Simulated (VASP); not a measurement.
A run of VASP 6.6.1 is set up as follows.

The input INCAR:

```
ALGO = Fast
EDIFF = 1E-7
ENCUT = 520
GGA = PE
ISIF = 2
ISMEAR = 0
LASPH = T
LCHARG = F
LREAL = F
LWAVE = F
NBANDS = 22
NELM = 60
PREC = Accurate
SIGMA = 0.1
```

The input KPOINTS:

```
k-points
0
Gamma
  6 6 6
```

Contents of POSCAR:

```
Cs2Ta
1.0
    5.4682090643      0.0000000000      0.0000000000
   -2.7341045322      4.7356079629      0.0000000000
    0.0000000000      0.0000000000      3.8461424959
Cs Ta
2 1
Direct
    0.3333333333      0.6666666667      0.5000000000
    0.6666666667      0.3333333333      0.5000000000
    0.0000000000      0.0000000000      0.0000000000
```

Potentials or basis: VASP PAW PBE potentials, release 64 (Cs_sv, Ta_pv).

Run with:

```console
$ cat potpaw_PBE.64/Cs_sv/POTCAR potpaw_PBE.64/Ta_pv/POTCAR > POTCAR
$ mpirun -np 1 vasp_std > vasp.out
```

Estimate the band gap on the k mesh.

zero (an odd number of electrons rules out a gap without spin polarisation).

Predict the pressure.

7.6 GPa.

Stress tensor (GPa, compression positive):
```
12.90  0.00  0.00
 0.00 12.90  0.00
 0.00  0.00 -3.05
```

Caveat: the stress differs along the axes, from -3 to 13 GPa; spin-orbit coupling is left out, which moves the levels of the heavy elements.

The PBE single point behind this (3 atoms in its input) took 2.6 min on one MPI rank of Intel Xeon 8259CL. The host was shared with other jobs.
